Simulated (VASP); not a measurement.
A run of VASP 6.6.1 is set up as follows.

Contents of INCAR:

```
PREC = Accurate
ENCUT = 600
EDIFF = 1E-6
ISMEAR = 0
SIGMA = 0.1
LREAL = False
LASPH = True
NELM = 120
ALGO = Normal
ISIF = 2
LWAVE = False
LCHARG = False
GGA = PE
NBANDS = 16
GGA_COMPAT = False
```

The input KPOINTS:

```
Automatic mesh
0
Gamma
  18 18 18
```

File POSCAR:

```
TiN
1.0
    0.0000000000      2.1234126769      2.1234126769
    2.1234126769      0.0000000000      2.1234126769
    2.1234126769      2.1234126769      0.0000000000
Ti N
1 1
Direct
    0.0000000000      0.0000000000      0.0000000000
    0.5000000000      0.5000000000      0.5000000000
```

Potentials or basis: VASP PAW PBE potentials, release 64 (Ti_sv, N).

Launch:

```console
$ cat potpaw_PBE.64/Ti_sv/POTCAR potpaw_PBE.64/N/POTCAR > POTCAR
$ mpirun -np 1 vasp_std > vasp.out
```

Problem. Estimate the band gap on the k mesh.

Solution. Zero (an odd number of electrons rules out a gap without spin polarisation).

Problem. Estimate the pressure.

Solution. 0.3 GPa.

Caveat: an odd number of electrons without spin polarisation forces a metal; a magnetic or distorted state may lie lower.

The PBE single point behind this (2 atoms in its input) took 24 s of wall time on one MPI rank of Intel Xeon (Emerald Rapids). The host was shared with other jobs.
